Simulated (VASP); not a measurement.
Write the native input for VASP 6.6.1 that does the following.

- Task: single point
- Functional: PBEsol
- Potentials or basis: VASP PAW PBE potentials, release 64 (La, S)
- Cutoff: 400 eV
- k mesh: 6 × 6 × 1
- Occupations: methfessel-paxton, width 0.15 eV
- Spin: no spin polarisation
- Dipole correction: yes
- Further INCAR settings: ALGO = Normal; EDIFF = 1e-06; NBANDS = 34; NELMDL = -8

The structure of LaS lies in POSCAR:

```
LaS
1.0
    4.1394030971      0.0000000000      0.0000000000
    2.0697015485      3.5848282386      0.0000000000
    0.0000000000      0.0000000000     24.4495211896
La S
3 3
Direct
    0.0000000000      0.0000000000      0.3340342873
    0.3333333333      0.3333333333      0.4628553547
    0.6666666667      0.6666666667      0.6097116761
    0.6666666667      0.6666666667      0.3974927086
    1.0000000000      0.0000000000      0.5336437943
    0.3333333333      0.3333333333      0.6622621790
```

These files were run (other wordings do the same):

INCAR

```
ALGO = Normal ; DIPOL = 0.5 0.5 0.500
EDIFF = 1E-6 ; ENCUT = 400
GGA = PS ; GGA_COMPAT = F
IDIPOL = 3 ; ISIF = 2
ISMEAR = 1 ; LASPH = T
LCHARG = F ; LDIPOL = T
LMAXMIX = 6 ; LREAL = F
LWAVE = F ; NBANDS = 34
NELM = 200 ; NELMDL = -8
PREC = Accurate ; SIGMA = 0.15
```

KPOINTS

```
k-points
0
Gamma
  6 6 1
```

Potentials or basis: VASP PAW PBE potentials, release 64 (La, S).

The run is started by

```bash
$ cat potpaw_PBE.64/La/POTCAR potpaw_PBE.64/S/POTCAR > POTCAR
$ mpirun -np 1 vasp_std > vasp.out
```

It gave:

- Largest force: 0.011 eV/Å
- Band gap on the k mesh: zero (an odd number of electrons rules out a gap without spin polarisation)

Caveat: the PAW data sets were made with another functional, which shifts forces and pressure a little; spin-orbit coupling is left out, which moves the levels of the heavy elements; an odd number of electrons without spin polarisation forces a metal; a magnetic or distorted state may lie lower.

Wall time 110 s on 1 thread of Intel Xeon 8481C, on a shared host, peak memory 0.37 GiB.
